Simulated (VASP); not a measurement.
The system is Fe.

```
Fe
1.0
     0.00000    2.51451    2.51451
     2.51451    0.00000    2.51451
     2.51451    2.51451    0.00000
Fe
2
Direct
  0.12500 0.12500 0.12500
  0.87500 0.87500 0.87500
```

This isn't the form of Fe at room conditions, which is bcc.

```yaml
Program: VASP 6.6.1
Task: relaxation of cell and atoms
Functional: PBE
Potentials_or_basis: VASP PAW PBE potentials, release 64 (Fe_sv)
Cutoff: 690 eV
k_mesh: 11 × 11 × 11
Occupations: fermi-dirac, width 0.1 eV
Spin: no spin polarisation
```

At the start: pressure -12.5 GPa; volume 15.90 Å³/atom.

**Question.** Where does the relaxation end?

**Answer.** Over 6 steps the energy falls by 61.4 meV/atom and the volume is 14.45 Å³/atom (-9.1 %); space group Fd-3m (No. 227, to 0.1 Å) before and after.

Step by step:
| step | energy change (eV) | largest force (eV/Å) | pressure (GPa) | volume (Å³) |
| --- | --- | --- | --- | --- |
| 1 | 0.0000 | 0.0000 | -12.45 | 31.80 |
| 2 | -0.0033 | 0.0000 | 16.89 | 26.44 |
| 3 | -0.1228 | 0.0000 | -0.20 | 28.93 |
| 4 | -0.1228 | 0.0000 | 0.12 | 28.87 |
| 5 | -0.1228 | 0.0000 | -0.14 | 28.91 |
| 6 | -0.1228 | 0.0000 | 0.02 | 28.89 |

Final structure:
```yaml
crystal:
  lattice:
    - [0.00000, 2.43543, 2.43543]
    - [2.43543, 0.00000, 2.43543]
    - [2.43543, 2.43543, 0.00000]
  atoms:
    - { symbol: Fe, position: [0.12500, 0.12500, 0.12500] }
    - { symbol: Fe, position: [0.87500, 0.87500, 0.87500] }
```

Caveat: the run has no spin polarisation.

Time and hardware: the PBE cell relaxation behind this (2 atoms in its input) needed 2.8 min on one MPI rank of AMD EPYC 7R13 (Zen 3). Launch command: `mpirun -np 1 vasp_std > vasp.out`. The host was shared with other jobs, which can slow a run.
